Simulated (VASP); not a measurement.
Crystal: RaS.

```
Ra S
1.0
     3.94601    0.00000    0.00000
     0.00000    3.94601    0.00000
     0.00000    0.00000    3.94601
Ra S
1 1
Direct
  0.00000 0.00000 0.00000
  0.50000 0.50000 0.50000
```

Base run:

```yaml
Program: VASP 6.6.1
Functional: PBE
Potentials_or_basis: VASP PAW PBE potentials, release 64 (Ra_sv, S)
Cutoff: 500 eV
k_mesh: 6 × 6 × 6
Occupations: gaussian, width 0.05 eV
Spin: no spin polarisation
```

Its results: band gap on the k mesh 1.93 eV; pressure 0.0 GPa.

The run is repeated on the same cell with these changes: functional from PBE to r2SCAN; cutoff from 500 eV to 550 eV. What comes out?

Band gap on the k mesh 2.33 eV; pressure -0.2 GPa.

Caveats: spin-orbit coupling is left out, which moves the levels of the heavy elements; the PAW data sets were made with another functional, which shifts forces and pressure a little (at least some runs).

A k mesh can miss the band edges.

Wall times with 2 atoms in the input: PBE single point, 18 s; r2SCAN single point, 60 s. They ran on one MPI rank of Intel Xeon Platinum 8488C (Sapphire Rapids). The times give a sense of scale, and aren't a controlled comparison. The hosts were shared with other jobs, which can slow a run.
